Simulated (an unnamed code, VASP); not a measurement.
One calculation of C25O, two programs

Contents of INCAR:

```
SYSTEM = C25O
PREC     = Accurate       ! precision mode
ENCUT    = 520            ! plane-wave cutoff, eV
EDIFF    = 1E-6           ! SCF threshold, eV
ISMEAR   = 0              ! smearing method
SIGMA    = 0.05           ! smearing width, eV
LREAL    = Auto         
LASPH    = .TRUE.         ! aspherical terms in the spheres
NELM     = 100            ! most SCF steps
ALGO     = Normal         ! electronic algorithm
ISIF     = 2              ! what is computed and relaxed
LWAVE    = .FALSE.        ! write WAVECAR
LCHARG   = .FALSE.        ! write CHGCAR
LDIPOL   = .TRUE.       
IDIPOL   = 3            
DIPOL    = 0.5 0.5 0.302
GGA      = PE             ! functional
NBANDS   = 72             ! bands
```

The input KPOINTS:

```
regular mesh
0
G
  6 6 1
  0 0 0
```

The input POSCAR:

```
C25O
1.0
    5.0509324483      0.0000000000      0.0000000000
   -2.5254662241      4.3742358130      0.0000000000
    0.0000000000      0.0000000000     24.3675695640
C O
25 1
Direct
    0.1666666667      0.3333333333      0.1641526041
    0.1666666667      0.8333333333      0.1641526041
    0.6666666667      0.3333333333      0.1641526041
    0.6666666667      0.8333333333      0.1641526041
    0.0000000000      0.0000000000      0.1853081253
    0.0000000000      0.5000000000      0.1853081253
    0.5000000000      0.0000000000      0.1853081253
    0.5000000000      0.5000000000      0.1853081253
    0.0000000000      0.0000000000      0.2487746889
    0.0000000000      0.5000000000      0.2487746889
    0.5000000000      0.0000000000      0.2487746889
    0.5000000000      0.5000000000      0.2487746889
    0.3333333333      0.1666666667      0.2625971826
    0.3333333333      0.6666666667      0.2625971826
    0.8333333333      0.1666666667      0.2625971826
    0.8333333333      0.6666666667      0.2625971826
    0.3333333333      0.1666666667      0.4254554106
    0.3333333333      0.6666666667      0.4254554106
    0.8333333333      0.1666666667      0.4254554106
    0.8333333333      0.6666666667      0.4254554106
    0.1666666667      0.3333333333      0.4254658856
    0.1666666667      0.8333333333      0.4254658856
    0.6666666667      0.3333333333      0.4254658856
    0.6666666667      0.8333333333      0.4254658856
    0.6666666667      0.8333333333      0.4898957827
    0.7814969492      0.7185030508      0.5136979103
```

Input for the unnamed code:

```yaml
crystal:
  lattice:
    - [5.0509324483, 0.0, 0.0]
    - [-2.5254662241, 4.374235813, 0.0]
    - [0.0, 0.0, 24.367569564]
  atoms:
    - { symbol: C, position: [0.1666666667, 0.3333333333, 0.1641526041] }
    - { symbol: C, position: [0.1666666667, 0.8333333333, 0.1641526041] }
    - { symbol: C, position: [0.6666666667, 0.3333333333, 0.1641526041] }
    - { symbol: C, position: [0.6666666667, 0.8333333333, 0.1641526041] }
    - { symbol: C, position: [0.0, 0.0, 0.1853081253] }
    - { symbol: C, position: [0.0, 0.5, 0.1853081253] }
    - { symbol: C, position: [0.5, 0.0, 0.1853081253] }
    - { symbol: C, position: [0.5, 0.5, 0.1853081253] }
    - { symbol: C, position: [0.0, 0.0, 0.2487746889] }
    - { symbol: C, position: [0.0, 0.5, 0.2487746889] }
    - { symbol: C, position: [0.5, 0.0, 0.2487746889] }
    - { symbol: C, position: [0.5, 0.5, 0.2487746889] }
    - { symbol: C, position: [0.3333333333, 0.1666666667, 0.2625971826] }
    - { symbol: C, position: [0.3333333333, 0.6666666667, 0.2625971826] }
    - { symbol: C, position: [0.8333333333, 0.1666666667, 0.2625971826] }
    - { symbol: C, position: [0.8333333333, 0.6666666667, 0.2625971826] }
    - { symbol: C, position: [0.3333333333, 0.1666666667, 0.4254554106] }
    - { symbol: C, position: [0.3333333333, 0.6666666667, 0.4254554106] }
    - { symbol: C, position: [0.8333333333, 0.1666666667, 0.4254554106] }
    - { symbol: C, position: [0.8333333333, 0.6666666667, 0.4254554106] }
    - { symbol: C, position: [0.1666666667, 0.3333333333, 0.4254658856] }
    - { symbol: C, position: [0.1666666667, 0.8333333333, 0.4254658856] }
    - { symbol: C, position: [0.6666666667, 0.3333333333, 0.4254658856] }
    - { symbol: C, position: [0.6666666667, 0.8333333333, 0.4254658856] }
    - { symbol: C, position: [0.6666666667, 0.8333333333, 0.4898957827] }
    - { symbol: O, position: [0.7814969492, 0.7185030508, 0.5136979103] }
basis:
  ecutwfc: 420
kpoints:
  mp_grid: { grid: [6, 6, 1] }
hamiltonian:
  xc: pbe
  pseudopotentials: { kind: paw, paw: { folder: soft_1 } }
scf:
  occupations: { method: gaussian, width: 0.05 }
output:
  forces: true
  eigenvalues: true
efield:
  axis: 3
  dipole_correction: true
  ramp_width: 0.04
```

Alike in both runs: task single point; functional PBE; k mesh 6 × 6 × 1; occupations gaussian, width 0.05 eV; no spin polarisation.

|  | VASP | unnamed code |
| --- | --- | --- |
| version | VASP 6.6.1 | unnamed code |
| potentials or method | VASP PAW PBE potentials, release 64 (C, O) | scalar-relativistic, plane waves, PAW |
| plane-wave cutoff (eV) | 520 | 420 |
| valence electrons in the cell | 106 | 106 |

|  | VASP | unnamed code | unnamed code less VASP |
| --- | --- | --- | --- |
| gap on the k mesh at the Fermi level (eV) | none | none | - |
| rms of the force components (eV/Å) | 2.387 | 2.381 | -0.0059 |

Atom by atom the forces differ by 0.127 eV/Å (rms over components). A gap of «none» marks a metal or a gap that the smearing closes. The functional is the same, so the differences come from potentials, cutoffs and numerics.

Noted on VASP's run: the standard files for N, O and F lose accuracy on very short bonds.

Cost of the runs:

- unnamed code: 60 s of wall time on 2 threads of an Arm Neoverse N1, started by `dft run input.yaml --threads 2 --pin off --max-ram 6144MiB --backend cpu --events-out ev --progress --plain --runs-dir out`.

Each time is that of a single run on a host shared with other jobs, which can slow it. A run may also have computed things that aren't shown. The unnamed code was a development build.
